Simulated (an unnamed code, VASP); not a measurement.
## One calculation of Hf3S2, two programs

```
CELL_PARAMETERS angstrom
1.77260 1.02341 8.56083
-1.77260 1.02341 8.56083
0.00000 -2.04683 8.56083
ATOMIC_POSITIONS crystal
Hf 0.00000 0.00000 0.00000
Hf 0.21307 0.21307 0.21307
Hf 0.78693 0.78693 0.78693
S 0.39400 0.39400 0.39400
S 0.60600 0.60600 0.60600
```

Alike in both runs: functional PBE; k mesh 6 × 6 × 6; occupations gaussian, width 0.1 eV; no spin polarisation.

The unnamed code relaxed the structure, and its values are those at the end. VASP's run is a single point on that final structure, the one shown.

```csv
,VASP,unnamed code
version,VASP 6.6.1,unnamed code
potentials or method,"VASP PAW PBE potentials, release 64 (Hf_pv, S)","scalar-relativistic, plane waves, PAW"
plane-wave cutoff (eV),520,420
valence electrons in the cell,42,90
```

```csv
,VASP,unnamed code,unnamed code less VASP
gap on the k mesh at the Fermi level (eV),none,none,-
pressure (GPa),-0.4,0.2,+0.66
rms of the force components (eV/Å),0.005,0.008,+0.0020
```

A gap of «none» marks a metal or a gap that the smearing closes. VASP's potentials hold 42 valence electrons a cell and the unnamed code's 90, so a difference there can come from the potentials and not from the codes.

Neither program's run includes spin-orbit coupling.

Cost of the runs:

|  | unnamed code | VASP |
| --- | --- | --- |
| wall time | 30 s | not given |
| run on | 1 thread | 1 core |
| processor | Intel Xeon 6975P-C (Granite Rapids) | AMD EPYC 7R13 |
| launch command | `dft run input.yaml --threads 1 --pin off --max-ram 2560MiB --backend cpu --events-out ev --progress --plain --runs-dir out` | `mpirun -np 1 vasp_std > vasp.out` |

Each time is that of a single run on a host shared with other jobs, which can slow it. The unnamed code's time covers its whole relaxation, of 5 steps. The unnamed code was a development build.
